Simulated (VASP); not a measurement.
# ZrS2 in VASP: further runs

Runs on ZrS2. Level: PBE+D3(BJ). Tasks: single point.

Everything below comes from runs of VASP 6.6.1. Logs are shortened: lines on timing, memory, paths and dates and some standing lists are left out, and cuts for length are marked.

## (1) The cell of the first run

The cell holds a slab with vacuum, 3 atoms: a = 3.649 Å, b = 3.649 Å, c = 32.000 Å, α = 90.00°, β = 90.00°, γ = 120.00°.

## (2) Single point, PBE+D3(BJ)

INCAR reads:

```
SYSTEM = ZrS2
ALGO = Normal ; DIPOL = 0.5 0.5 0.500
EDIFF = 1E-6 ; ENCUT = 400
GGA = PE ; GGA_COMPAT = .FALSE.
IDIPOL = 3 ; ISIF = 2
ISMEAR = 0 ; IVDW = 12
LASPH = .TRUE. ; LCHARG = .FALSE.
LDIPOL = .TRUE. ; LREAL = .FALSE.
LWAVE = .FALSE. ; NBANDS = 19
NELM = 120 ; NELMDL = -8
PREC = Accurate ; SIGMA = 0.02
```

KPOINTS reads:

```
k-points
0
G
  9 9 1
  0 0 0
```

POSCAR reads:

```
ZrS2
1.0
    3.6489754152      0.0000000000      0.0000000000
   -1.8244877076      3.1601054074      0.0000000000
    0.0000000000      0.0000000000     32.0000000000
Zr S
1 2
Direct
    0.0000000000      0.0000000000      0.5000000000
    0.3333333333      0.6666666667      0.5455814630
    0.6666666667      0.3333333333      0.4544185370
```

Potentials or basis: VASP PAW PBE potentials, release 64 (Zr_sv, S).

Launch:

```bash
$ cat potpaw_PBE.64/Zr_sv/POTCAR potpaw_PBE.64/S/POTCAR > POTCAR
$ mpirun -np 1 vasp_std > vasp.out
```

OUTCAR:

```text
SYSTEM = ZrS2
   EDIFF = 1E-6
   ENCUT = 400
   GGA = PE
   ISIF = 2
   ISMEAR = 0
   IVDW = 12
   LASPH = .TRUE.
   LREAL = .FALSE.
   NELM = 120
   NELMDL = -8
   PREC = Accurate
 IVDW          = 12

 ion  position               nearest neighbor table
   1  0.000  0.000  0.500-   2 2.56   3 2.56   3 2.56   2 2.56   3 2.56   2 2.56
   2  0.333  0.667  0.546-   1 2.56   1 2.56   1 2.56
   3  0.667  0.333  0.454-   1 2.56   1 2.56   1 2.56

  LATTYP: Found a hexagonal cell.
 ALAT       =     3.6489754152
 C/A-ratio  =     8.7695849818

  Lattice vectors:

 A1 = (   3.6489754152,   0.0000000000,   0.0000000000)
 A2 = (  -1.8244877076,   3.1601054074,   0.0000000000)
 A3 = (   0.0000000000,   0.0000000000,  32.0000000000)

Analysis of symmetry for initial positions (statically):
=====================================================================
 Subroutine PRICEL returns:
 Original cell was already a primitive cell.

 Routine SETGRP: Setting up the symmetry group for a
 hexagonal supercell.

 Subroutine GETGRP returns: Found 12 space group operations
 (whereof 12 operations were pure point group operations)
 out of a pool of 24 trial point group operations.

The static configuration has the point symmetry D_3d.

Analysis of symmetry for dynamics (positions and initial velocities):
=====================================================================
 Subroutine PRICEL returns:
 Original cell was already a primitive cell.

 Routine SETGRP: Setting up the symmetry group for a
 hexagonal supercell.

 Subroutine GETGRP returns: Found 12 space group operations
 (whereof 12 operations were pure point group operations)
 out of a pool of 24 trial point group operations.

The dynamic configuration has the point symmetry D_3d.

 Subroutine INISYM returns: Found 12 space group operations
 (whereof 12 operations are pure point group operations),
 and found     1 'primitive' translations

----------------------------------------------------------------------------------------

                                     Primitive cell

  volume of cell :     368.9967

  direct lattice vectors                    reciprocal lattice vectors
     3.648975415  0.000000000  0.000000000     0.274049531  0.158222570  0.000000000
    -1.824487708  3.160105407  0.000000000     0.000000000  0.316445141  0.000000000
     0.000000000  0.000000000 32.000000000     0.000000000  0.000000000  0.031250000

  length of vectors
     3.648975415  3.648975415 32.000000000     0.316445141  0.316445141  0.031250000

  position of ions in fractional coordinates (direct lattice)
     0.000000000  0.000000000  0.500000000
     0.333333333  0.666666667  0.545581463
     0.666666667  0.333333333  0.454418537

  ion indices of the primitive-cell ions
   primitive index   ion index
                 1           1
                 2           2
                 3           3

----------------------------------------------------------------------------------------

 KPOINTS: k-points

Automatic generation of k-mesh.
 Grid dimensions read from file:
 generate k-points for:    9    9    1

 Generating k-lattice:

  Cartesian coordinates                     Fractional coordinates (reciprocal lattice)
     0.030449948  0.017580286  0.000000000     0.111111111  0.000000000  0.000000000
     0.000000000  0.035160571  0.000000000     0.000000000  0.111111111  0.000000000
     0.000000000  0.000000000  0.031250000     0.000000000  0.000000000  1.000000000

  Length of vectors
     0.035160571  0.035160571  0.031250000

  Shift w.r.t. Gamma in fractional coordinates (k-lattice)
     0.000000000  0.000000000  0.000000000

 Subroutine IBZKPT returns following result:
 ===========================================

 Found     12 irreducible k-points:

 Following reciprocal coordinates:
            Coordinates               Weight
  0.000000  0.000000  0.000000      1.000000
  0.111111  0.000000  0.000000      6.000000
  0.222222 -0.000000  0.000000      6.000000
  0.333333  0.000000  0.000000      6.000000
  0.444444 -0.000000  0.000000      6.000000
  0.111111  0.111111  0.000000      6.000000
  0.222222  0.111111  0.000000     12.000000
  0.333333  0.111111  0.000000     12.000000
  0.444444  0.111111  0.000000      6.000000
  0.222222  0.222222  0.000000      6.000000
  0.333333  0.222222  0.000000     12.000000
  0.333333  0.333333  0.000000      2.000000
   k-points           NKPTS =     12   k-points in BZ     NKDIM =     12   number of bands    NBANDS=     19
   number of dos      NEDOS =    301   number of ions     NIONS =      3
   total plane-waves  NPLWV = 120960
   dimension x,y,z NGX =    24 NGY =   24 NGZ =  210
   dimension x,y,z NGXF=    48 NGYF=   48 NGZF=  420
   ions per type =               1   2
   NGX,Y,Z   is equivalent  to a cutoff of  10.93, 10.93, 10.91 a.u.
   NGXF,Y,Z  is equivalent  to a cutoff of  21.87, 21.87, 21.82 a.u.
 SYSTEM =  ZrS2
   PREC   = accura    normal or accurate (medium, high low for compatibility)
   ISTART =      0    job   : 0-new  1-cont  2-samecut
   ICHARG =      2    charge: 1-file 2-atom 10-const
   ISPIN  =      1    spin polarized calculation?
   LNONCOLLINEAR =      F non collinear calculations
   LSORBIT =      F    spin-orbit coupling
   LASPH  =      T    aspherical Exc in radial PAW
   ENCUT  =  400.0 eV  29.40 Ry    5.42 a.u.   5.95  5.95 52.18*2*pi/ulx,y,z
   NELM   =    120;   NELMIN=  2; NELMDL= -8     # of ELM steps
   EDIFF  = 0.1E-05   stopping-criterion for ELM
   LREAL  =      F    real-space projection
[... 7 lines left out ...]
   TEBEG  =    0.0;   TEEND  =   0.0 temperature during run
   PSTRESS=    0.0 pullay stress
   NELECT =      24.0000    total number of electrons
   NUPDOWN=      -1.0000    fix difference up-down
   EMIN   =  10.00;   EMAX   =-10.00  energy-range for DOS
   EFERMI =   0.00;   METHOD = LEGACY
   ISMEAR =     0;   SIGMA  =   0.02  broadening in eV -4-tet -1-fermi 0-gaus
   EFERMI_NEDOS =   21; number of points for ismear=-14 and -15
   IALGO  =     38    algorithm
   IMIX   =      4    mixing-type and parameters
     AMIX     =   0.40;   BMIX     =  1.00
     AMIX_MAG =   1.60;   BMIX_MAG =  1.00
  volume/ion in A,a.u.               =     123.00       830.04
  Fermi-wavevector in a.u.,A,eV,Ry     =   0.658372  1.244142  5.897488  0.433453
  Thomas-Fermi vector in A             =   1.730173
   LORBIT       =      0    0 simple, 1 ext, 2 COOP (PROOUT), +10 PAW based schemes
   GGA     = PE    functional components
   LHFCALC =     F    Hartree Fock is set to
   AEXX    =    0.0000 exact exchange contribution
   IVDW    =    12    specifies the selected vdW correction
   LEPSILON=     F    determine dielectric tensor
   LRPA    =     F    only Hartree local field effects (RPA)
 non-spin polarized calculation
 Gauss-broadening in eV      SIGMA  =   0.02
  energy-cutoff  :      400.00
  volume of cell :      369.00
 maximum number of plane-waves:      6768
 NGX is ok and might be reduce to    24
   NGX = 11   NGY = 11   NGZ =105

 dipolmoment           0.000000      0.000000      0.000000 electrons x Angstroem

 number of electron      24.0000009 magnetization

 dipolmoment           0.000000      0.000000     -0.000000 electrons x Angstroem

 Free energy of the ion-electron system (eV)
  ---------------------------------------------------
  ext. energy  EPLUGINS =         0.00000000
  ---------------------------------------------------
  free energy    TOTEN  =       -21.42584584 eV

  energy without entropy =      -21.42584584  energy(sigma->0) =      -21.42584584

 E-fermi :  -4.2332     XC(G=0):  -2.0877

 val. band max:       -4.3786301502   @ k =   0.0000   0.0000   0.0000
 cond. band min:      -3.2530751532   @ k =   0.4444  -0.0000   0.0000
 fundamental gap:      1.1255549970
 Fermi energy:        -4.2331506122

 k-point     1 :       0.0000    0.0000    0.0000
  band No.  band energies     occupation
      1     -53.2371      2.00000
      2     -31.3046      2.00000
      3     -31.1448      2.00000
      4     -31.1448      2.00000
      5     -16.8142      2.00000
      6     -15.6662      2.00000
[... 11 lines left out ...]
     18       1.1610      0.00000
     19       1.6239      0.00000

 k-point     2 :       0.1111    0.0000    0.0000
  band No.  band energies     occupation
      1     -53.2347      2.00000
      2     -31.2975      2.00000
      3     -31.1777      2.00000
      4     -31.1519      2.00000
      5     -16.6880      2.00000
      6     -15.6837      2.00000
[... 11 lines left out ...]
     18       1.5074      0.00000
     19       1.8685      0.00000

 k-point     3 :       0.2222   -0.0000    0.0000
  band No.  band energies     occupation
      1     -53.2287      2.00000
      2     -31.2806      2.00000
      3     -31.2588      2.00000
      4     -31.1697      2.00000
      5     -16.3615      2.00000
      6     -15.7200      2.00000
[... 11 lines left out ...]
     18       2.2111      0.00000
     19       2.4688      0.00000

 k-point     4 :       0.3333    0.0000    0.0000
  band No.  band energies     occupation
      1     -53.2219      2.00000
      2     -31.3521      2.00000
      3     -31.2581      2.00000
      4     -31.1898      2.00000
      5     -16.0384      2.00000
      6     -15.6772      2.00000
[... 143 lines left out ...]
     18       3.4745      0.00000
     19       3.5420      0.00000

 k-point    11 :       0.3333    0.2222    0.0000
  band No.  band energies     occupation
      1     -53.2155      2.00000
      2     -31.3750      2.00000
      3     -31.2719      2.00000
      4     -31.2390      2.00000
      5     -15.7708      2.00000
      6     -15.5712      2.00000
[... 11 lines left out ...]
     18       3.5573      0.00000
     19       3.9661      0.00000

 k-point    12 :       0.3333    0.3333    0.0000
  band No.  band energies     occupation
      1     -53.2143      2.00000
      2     -31.3331      2.00000
      3     -31.3331      2.00000
      4     -31.2358      2.00000
      5     -15.6365      2.00000
      6     -15.6365      2.00000
[... 11 lines left out ...]
     18       4.2344      0.00000
     19       4.7157      0.00000

------------------------ aborting loop because EDIFF is reached ----------------------------------------

 vacuum level on the upper side and lower side of the slab       (xc-potential included)        -0.007        -0.007

 Edisp (eV)   -0.73652

 E8    (eV) :    -0.3343

  FORCE on cell =-STRESS in cart. coord.  units (eV):
  Direction    XX          YY          ZZ          XY          YZ          ZX
  --------------------------------------------------------------------------------------
  -------------------------------------------------------------------------------------
  Total      -0.04464    -0.04464    -0.02439     0.00000     0.00000     0.00000
  in kB      -0.19383    -0.19383    -0.10589     0.00000     0.00000     0.00000
  external pressure =       -0.16 kB  Pullay stress =        0.00 kB

 VOLUME and BASIS-vectors are now :
 -----------------------------------------------------------------------------
  energy-cutoff  :      400.00
  volume of cell :      369.00
      direct lattice vectors                 reciprocal lattice vectors
     3.648975415  0.000000000  0.000000000     0.274049531  0.158222570  0.000000000
    -1.824487708  3.160105407  0.000000000     0.000000000  0.316445141  0.000000000
     0.000000000  0.000000000 32.000000000     0.000000000  0.000000000  0.031250000

 POSITION                                       TOTAL-FORCE (eV/Angst)
 -----------------------------------------------------------------------------------
      0.00000      0.00000     16.00000        -0.000000      0.000000      0.000000
     -0.00000      2.10674     17.45861         0.000000      0.000000      0.007147
      1.82449      1.05337     14.54139         0.000000     -0.000000     -0.007147
 -----------------------------------------------------------------------------------
    total drift:                               -0.000000     -0.000000     -0.000000

  FREE ENERGIE OF THE ION-ELECTRON SYSTEM (eV)
  ---------------------------------------------------
  free  energy   TOTEN  =       -22.1623696514 eV

  energy  without entropy=      -22.1623696514  energy(sigma->0) =      -22.16236965

 vacuum level on the upper side and lower side of the slab         2.005         2.005
```

Wall time 58 s (1 thread of AMD EPYC 9R45 (Zen 5), shared host); peak memory 0.33 GiB.

What came out:

- Free energy: -22.1624 eV
- Largest force: 0.007 eV/Å
- Band gap on the k mesh: 1.13 eV (least direct gap 1.69 eV)
- Dispersion energy per atom: -0.246 eV

Forces on the atoms (eV/Å):
```
Zr   0.000  0.000  0.000
S    0.000  0.000  0.007
S    0.000  0.000 -0.007
```

## (3) Single point, PBE+D3(BJ)

INCAR reads:

```
  PREC = Accurate
  ENCUT = 400
  EDIFF = 1E-6
  ISMEAR = 0
  SIGMA = 0.02
  LREAL = False
  LASPH = True
  NELM = 120
  ALGO = Normal
  ISIF = 2
  LWAVE = False
  LCHARG = True
  LDIPOL = True
  IDIPOL = 3
  DIPOL = 0.5 0.5 0.500
  GGA = PE
  IVDW = 12
  LELF = True
  LVHAR = True
  LVACPOTAV = True
  NBANDS = 19
  GGA_COMPAT = False
  NELMDL = -8
```

KPOINTS reads:

```
Automatic mesh
0
Gamma
  9 9 1
```

POSCAR reads:

```
ZrS2
1.0
    3.6524066383      0.0000000000      0.0000000000
   -1.8262033191      3.1630769337      0.0000000000
    0.0000000000      0.0000000000     32.0000000000
Zr S
1 2
Direct
    0.0000000000      0.0000000000      0.5000000000
    0.3333333333      0.6666666667      0.5454933435
    0.6666666667      0.3333333333      0.4545066565
```

Potentials or basis: VASP PAW PBE potentials, release 64 (Zr_sv, S).

Launch:

```bash
$ cat potpaw_PBE.64/Zr_sv/POTCAR potpaw_PBE.64/S/POTCAR > POTCAR
$ mpirun -np 1 vasp_std > vasp.out
```

Run time: 54 s. Hardware: 1 thread of AMD EPYC 9R45 (Zen 5), shared host; peak memory 0.33 GiB.

It converged, with:

```
Free energy                : -22.1622 eV
Largest force              : 0.021 eV/Å
Band gap on the k mesh     : 1.14 eV (least direct gap 1.69 eV)
Dispersion energy per atom : -0.245 eV
```

Forces on the atoms (eV/Å):
```
Zr   0.000  0.000  0.000
S    0.000  0.000  0.021
S    0.000  0.000 -0.021
```

Levels at points of the mesh, in eV from the valence-band top:
| k point | band 10 | band 11 | band 12 | band 13 | band 14 | band 15 |
| --- | --- | --- | --- | --- | --- | --- |
| (0.00, 0.00, 0.00) | -0.87 | 0.00 | 0.00 | 1.69 | 1.69 | 2.58 |

## (4) Single point, PBE+D3(BJ) (biaxial strain +0.020, then relaxed in part)

INCAR reads:

```
PREC     = Accurate       # precision mode
ENCUT    = 400            # plane-wave cutoff, eV
EDIFF    = 1E-6           # SCF threshold, eV
ISMEAR   = 0              # smearing method
SIGMA    = 0.02           # smearing width, eV
LREAL    = False          # projectors in reciprocal space
LASPH    = True           # aspherical terms in the spheres
NELM     = 120            # most SCF steps
ALGO     = Normal         # electronic algorithm
ISIF     = 2              # what is computed and relaxed
LWAVE    = False          # write WAVECAR
LCHARG   = False          # write CHGCAR
LDIPOL   = True         
IDIPOL   = 3            
DIPOL    = 0.5 0.5 0.500
GGA      = PE             # functional
IVDW     = 12             # dispersion correction
NBANDS   = 19             # bands
GGA_COMPAT= False        
NELMDL   = -8
```

KPOINTS is that of step 3.

POSCAR reads:

```
ZrS2
1.0
    3.7219549235      0.0000000000      0.0000000000
   -1.8609774617      3.2233075155      0.0000000000
    0.0000000000      0.0000000000     32.0000000000
Zr S
1 2
Direct
    0.0000000000      0.0000000000      0.5000000000
    0.3333333333      0.6666666667      0.5444958284
    0.6666666667      0.3333333333      0.4555041716
```

Launch:

```bash
$ cat potpaw_PBE.64/Zr_sv/POTCAR potpaw_PBE.64/S/POTCAR > POTCAR
$ mpirun -np 1 vasp_std > vasp.out
```

Run time: 56 s. Hardware: 1 thread of AMD EPYC 9R45 (Zen 5), shared host; peak memory 0.33 GiB.

It converged, with:

- Free energy: -22.1361 eV
- Largest force: 0.011 eV/Å
- Band gap on the k mesh: 1.35 eV (least direct gap 1.71 eV)
- Dispersion energy per atom: -0.237 eV

Forces in eV/Å, atoms in the order of the input:
```
Zr   0.000  0.000  0.000
S    0.000  0.000  0.011
S    0.000  0.000 -0.011
```

Levels at points of the mesh, in eV from the valence-band top:
```csv
k point,band 9,band 10,band 11,band 12,band 13,band 14,band 15,band 16
"(0.00, 0.00, 0.00)",-2.63,-0.67,0.00,0.00,1.71,1.71,2.74,5.31
```

Caveat: the cell differs from its parent crystal (biaxial strain +0.020, then relaxed in part).

## (5) Overview

```csv
cell,gap on the mesh (eV),largest force (eV/Å)
"a = 3.649, b = 3.649, c = 32.000 Å, angles 90.0, 90.0, 120.0°, 3 atoms, atomic positions A",1.13,0.01
"a = 3.652, b = 3.652, c = 32.000 Å, angles 90.0, 90.0, 120.0°, 3 atoms, atomic positions B",1.14,0.02
"a = 3.722, b = 3.722, c = 32.000 Å, angles 90.0, 90.0, 120.0°, 3 atoms, atomic positions C",1.35,0.01
```

Alike in all rows: task single point; level PBE+D3(BJ); potentials or basis VASP PAW PBE potentials, release 64 (Zr_sv, S); no spin polarisation; k mesh 9 × 9 × 1; cutoff (eV) 400; smearing gaussian 0.02 eV.

Absolute energies hang on the potentials; compare differences alone.
